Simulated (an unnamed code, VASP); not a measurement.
# PbF: VASP beside the unnamed code

File INCAR:

```
SYSTEM = PbF
PREC     = Accurate       ! precision mode
ENCUT    = 600            ! plane-wave cutoff, eV
EDIFF    = 1E-6           ! SCF threshold, eV
ISMEAR   = 0              ! smearing method
SIGMA    = 0.1            ! smearing width, eV
LREAL    = .FALSE.        ! projectors in reciprocal space
LASPH    = .TRUE.         ! aspherical terms in the spheres
NELM     = 60             ! most SCF steps
ALGO     = Normal         ! electronic algorithm
ISIF     = 3              ! what is computed and relaxed
LWAVE    = .FALSE.        ! write WAVECAR
LCHARG   = .FALSE.        ! write CHGCAR
GGA      = PE             ! functional
IBRION   = 2              ! ionic algorithm
NSW      = 90             ! ionic steps
EDIFFG   = -0.04          ! ionic threshold
```

KPOINTS

```
Automatic mesh
0
G
  6 6 6
  0 0 0
```

Contents of POSCAR:

```
PbF
1.0
    2.4098803600      1.3913450700      2.4740434600
   -2.4098803600      1.3913450700      2.4740434600
    0.0000000000     -2.7826901500      2.4740434600
Pb F
1 1
Direct
    0.0000000000      0.0000000000      0.0000000000
    0.5000000000      0.5000000000      0.5000000000
```

Input for the unnamed code:

```yaml
crystal:
  lattice:
    - [2.40988036, 1.39134507, 2.47404346]
    - [-2.40988036, 1.39134507, 2.47404346]
    - [0.0, -2.78269015, 2.47404346]
  atoms:
    - { symbol: Pb, position: [0.0, 0.0, 0.0] }
    - { symbol: F, position: [0.5, 0.5, 0.5] }
basis:
  ecutwfc: 420
kpoints:
  mp_grid: { grid: [6, 6, 6] }
hamiltonian:
  xc: pbe
scf:
  occupations: { method: gaussian, width: 0.1 }
  lower_state_search: "off"
output:
  forces: true
  stress: true
  eigenvalues: true
relax:
  adjacent_minimum: "off"
  f_tol: 0.04
  max_steps: 70
  cell: { stress_tol: 0.4 }
```

Alike in both runs: task relaxation of cell and atoms; functional PBE; k mesh 6 × 6 × 6; occupations gaussian, width 0.1 eV; no spin polarisation.

|  | VASP | unnamed code |
| --- | --- | --- |
| version | VASP 6.6.1 | unnamed code |
| potentials or method | VASP PAW PBE potentials, release 64 (Pb_d, F), cutoff 600 eV | scalar-relativistic, plane waves, PAW |
| valence electrons in the cell | 21 | 21 |

|  | VASP | unnamed code | unnamed code less VASP |
| --- | --- | --- | --- |
| gap on the k mesh at the Fermi level, each at its own relaxed structure (eV) | none | none | - |
| relaxed volume (Å³/atom) | 20.62 | 20.70 | +0.084 |
| relaxed cell length with the largest relative difference (Å) | 3.611 | 3.608 | -0.0029 |

A gap of «none» marks a metal or a gap that the smearing closes.

Spin-orbit coupling is off throughout. Noted on VASP's run: the volume moved by over 15 %.

Time and hardware:

|  | VASP | unnamed code |
| --- | --- | --- |
| wall time | not given | 11 s |
| run on | 1 core | 1 thread |
| processor | Intel Xeon Platinum 8488C (Sapphire Rapids) | Arm Neoverse V1 |
| launch command | `mpirun -np 1 vasp_std > vasp.out` | `dft run input.yaml --threads 1 --pin off --max-ram 2048MiB --backend cpu --events-out ev --progress --plain --runs-dir out` |

Each run was timed once on a shared host, so it is rough. The unnamed code's time covers its whole relaxation, of 6 steps. The unnamed code was a development build.
